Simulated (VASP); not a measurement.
Runs of VASP 6.6.1 on WS2. The structure is that of space group R3m (No. 160), or close to it. The cells are those of the table. 

```tsv
cell	gap on the mesh (eV)	pressure (GPa)	largest force (eV/Å)
a = 6.277 Å, angles 28.2°, 3 atoms	0.71	37.4	4.50
a = 6.257 Å, angles 27.1°, 3 atoms	(c)	67.1	6.44
a = 6.509 Å, angles 26.0°, 3 atoms	1.59	(a)	4.29
a = 6.763 Å, angles 25.0°, 3 atoms	(b)	37.0	2.42
```

Alike in all rows: task single point; level r2SCAN; potentials or basis VASP PAW PBE potentials, release 64 (W_sv, S); no spin polarisation; k mesh 12 × 12 × 12; cutoff (eV) 520; smearing gaussian 0.05 eV.

**Question.** Fill in the values left out.

**Answer.** (a) 50.6; (b) 1.75; (c) 1.29.

Caveats: the PAW data sets were made with another functional, which shifts forces and pressure a little; spin-orbit coupling is left out, which moves the levels of the heavy elements; the stress differs along the axes, from 34 to 44 GPa (at least some runs); the cell stands under pressure (at least some runs); the stress differs along the axes, from 46 to 53 GPa (at least some runs); the stress differs along the axes, from 25 to 43 GPa (at least some runs).

A k mesh can miss the band edges, and the runs leave out spin-orbit coupling on W.

Timing: 4 timed runs behind this (r2SCAN single point; inputs of 3 atoms) took 19 to 25 min of wall time each, on one MPI rank of AMD EPYC 9R45 (Zen 5). Launch command: `mpirun -np 1 vasp_std > vasp.out`. The hosts were shared with other jobs.
